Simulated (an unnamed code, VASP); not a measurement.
# KBr in VASP and in the unnamed code

```
K Br
1.0
     0.13510    3.73930    3.73930
     3.73930    0.13510    3.73930
     3.73930    3.73930    0.13510
K Br
1 1
Direct
  0.00402 0.00402 0.00402
  0.24598 0.24598 0.24598
```

Change from the starting cell: epitaxial_111 strain -2.3%.

Alike in both runs: task single point; functional HSE06; k mesh 4 × 4 × 4; no spin polarisation.

```csv
,VASP,unnamed code
version,VASP 6.6.1,unnamed code
potentials or method,"VASP PAW PBE potentials, release 64 (K_sv, Br)","plane waves, PAW"
plane-wave cutoff (eV),520,420
occupations,"gaussian, width 0.01 eV",fixed
valence electrons in the cell,16,16
```

|  | VASP | unnamed code | unnamed code less VASP |
| --- | --- | --- | --- |
| gap on the k mesh at the Fermi level (eV) | 5.36 | 5.36 | +0.001 |
| pressure (GPa) | 0.3 | 0.3 | -0.02 |
| traceless stress, the component that is largest in VASP (GPa) | -0.09 | -0.09 | -0.001 |

The unnamed code's warnings: stress exchange threshold loose, stress scf threshold loose, xc potential rough in thin density.

Cost of the runs:

- unnamed code: 14 s of wall time on 4 threads (processor not recorded), started by `dft run input.yaml --threads 4 --pin off --max-ram 3686MiB --backend cpu --events-out ev --progress --plain --runs-dir out`.

Each time is that of a single run on a shared host, so it is rough. A time includes anything else that the run computed. The unnamed code was a development build.
